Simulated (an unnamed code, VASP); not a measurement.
AlAs: VASP beside the unnamed code

The input INCAR:

```
PREC     = Accurate       # precision mode
ENCUT    = 400            # plane-wave cutoff, eV
EDIFF    = 1E-6           # SCF threshold, eV
ISMEAR   = 0              # smearing method
SIGMA    = 0.05           # smearing width, eV
LREAL    = F              # projectors in reciprocal space
LASPH    = T              # aspherical terms in the spheres
NELM     = 120            # most SCF steps
ALGO     = Normal         # electronic algorithm
ISIF     = 2              # what is computed and relaxed
LWAVE    = F              # write WAVECAR
LCHARG   = T              # write CHGCAR
LDIPOL   = T            
IDIPOL   = 3            
DIPOL    = 0.5 0.5 0.366
GGA      = PE             # functional
IVDW     = 12             # dispersion correction
LELF     = T              # ELF
LVHAR    = T            
LVACPOTAV= T            
NBANDS   = 16             # bands
GGA_COMPAT= F            
NELMDL   = -8
```

The input KPOINTS:

```
regular mesh
0
Gamma
  9 9 1
```

POSCAR

```
AlAs
1.0
    4.0381638309      0.0000000000      0.0000000000
   -2.0190819154      3.4971524622      0.0000000000
    0.0000000000      0.0000000000     18.4172773539
Al As
2 2
Direct
    0.3333333333      0.6666666667      0.2692384212
    0.4444444444      1.8888888889      0.4879807792
    0.6666666667      0.3333333333      0.2443357894
    0.7777777778      1.5555555556      0.4630781474
```

Input for the unnamed code:

```yaml
crystal:
  lattice:
    - [4.0381638309, 0.0, 0.0]
    - [-2.0190819154, 3.4971524622, 0.0]
    - [0.0, 0.0, 18.4172773539]
  atoms:
    - { symbol: Al, position: [0.3333333333, 0.6666666667, 0.2692384212] }
    - { symbol: As, position: [0.6666666667, 0.3333333333, 0.2443357894] }
    - { symbol: Al, position: [0.4444444444, 1.8888888889, 0.4879807792] }
    - { symbol: As, position: [0.7777777778, 1.5555555556, 0.4630781474] }
basis:
  ecutwfc: 420
kpoints:
  mp_grid: { grid: [9, 9, 1] }
hamiltonian:
  xc: pbe
  pseudopotentials: { kind: paw, paw: { folder: soft_1 } }
  dispersion: d3bj
scf:
  occupations: { method: gaussian, width: 0.05 }
output:
  forces: true
  eigenvalues: true
efield:
  axis: 3
  dipole_correction: true
  ramp_width: 0.04
```

Alike in both runs: task single point; functional PBE; dispersion D3(BJ); k mesh 9 × 9 × 1; occupations gaussian, width 0.05 eV; no spin polarisation.

```csv
,VASP,unnamed code
version,VASP 6.6.1,unnamed code
potentials or method,"VASP PAW PBE potentials, release 64 (Al, As), cutoff 400 eV","scalar-relativistic, plane waves, PAW"
valence electrons in the cell,16,36
```

```csv
,VASP,unnamed code,unnamed code less VASP
gap on the k mesh at the Fermi level (eV),0.85,0.85,+0.003
least direct gap on the mesh (eV),0.93,0.94,+0.010
rms of the force components (eV/Å),0.071,0.068,-0.0026
```

VASP's potentials hold 16 valence electrons a cell and the unnamed code's 36, so a difference there can come from the potentials and not from the codes.

How long it took:

|  | VASP | unnamed code |
| --- | --- | --- |
| wall time | not given | 18 s |
| run on | 1 core | 1 thread |
| processor | Intel Xeon 6975P-C (Granite Rapids) | Arm Neoverse V2 |
| launch command | `mpirun -np 1 vasp_std > vasp.out` | `dft run input.yaml --threads 1 --pin off --max-ram 3072MiB --backend cpu --events-out ev --progress --plain --runs-dir out` |

Each time is that of a single run on a shared host, so it is rough. A run may also have computed things that aren't shown. The unnamed code was a development build.
